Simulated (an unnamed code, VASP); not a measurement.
## BAs: VASP beside the unnamed code

```
B As
1.0
     0.00000    2.38418    2.38418
     2.38418    0.00000    2.38418
     2.38418    2.38418    0.00000
B As
1 1
Direct
  0.00000 0.00000 0.00000
  0.25000 0.25000 0.25000
```

Alike in both runs: task single point; functional PBEsol; k mesh 6 × 6 × 6; occupations gaussian, width 0.05 eV; no spin polarisation.

|  | VASP | unnamed code |
| --- | --- | --- |
| version | VASP 6.6.1 | unnamed code |
| potentials or method | VASP PAW PBE potentials, release 64 (B, As) | scalar-relativistic, plane waves, PAW |
| plane-wave cutoff (eV) | 500 | 420 |
| valence electrons in the cell | 8 | 18 |

|  | VASP | unnamed code | unnamed code less VASP |
| --- | --- | --- | --- |
| gap on the k mesh at the Fermi level (eV) | 1.18 | 1.18 | +0.009 |
| least direct gap on the mesh (eV) | 3.24 | 3.25 | +0.004 |
| pressure (GPa) | 0.9 | 0.0 | -0.88 |

VASP's potentials were made for PBE, not for PBEsol. VASP's potentials hold 8 valence electrons a cell and the unnamed code's 18, so a difference there can come from the potentials and not from the codes.

Run times:

- unnamed code: 1 s of wall time on 1 thread of an Intel Xeon Platinum 8375C (Ice Lake), started by `dft run input.yaml --threads 1 --pin off --max-ram 1228MiB --backend cpu --events-out ev --progress --plain --runs-dir out`.

Each time is that of a single run on a shared host, so it is rough. A time includes anything else that the run computed. The unnamed code was a development build.
